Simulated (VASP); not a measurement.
Si2Ni: single point with PBE

The system is Si2Ni.

```xyz
3
Lattice="0.0000 2.6932 2.6932 2.6932 0.0000 2.6932 2.6932 2.6932 0.0000" Properties=species:S:1:pos:R:3 pbc="T T T"
Si    1.3466    1.3466    1.3466
Si    4.0397    4.0397    4.0397
Ni    0.0000    0.0000    0.0000
```

```yaml
Program: VASP 6.6.1
Task: single point
Functional: PBE
Potentials_or_basis: VASP PAW PBE potentials, release 64 (Si, Ni)
Cutoff: 600 eV
k_mesh: 6 × 6 × 6
Occupations: gaussian, width 0.1 eV
Spin: no spin polarisation
```

```json
{"Pressure": "5.6 GPa", "Band gap on the k mesh": "zero (bands 9 and 10 overlap by 2.11 eV)"}
```

Levels at points of the mesh, in eV from the Fermi level:
```csv
k point,band 6,band 7,band 8,band 9,band 10,band 11,band 12,band 13
"(0.00, 0.00, 0.00)",-3.62,-0.28,1.66,1.66,1.66,2.20,2.20,2.20
"(0.50, 0.00, 0.00)",-3.42,-3.42,-1.54,-1.54,1.74,1.75,1.75,2.62
"(0.50, 0.50, 0.00)",-3.70,-3.70,-3.54,-3.20,-0.45,1.33,7.66,8.33
```

It took 15 s on 1 thread of Intel Xeon 8481C, with other jobs on the host, peak memory 0.17 GiB.

Caveat: the cell stands under pressure. Spin polarisation is off, so any magnetic state and its effect on volume and gap are missing.
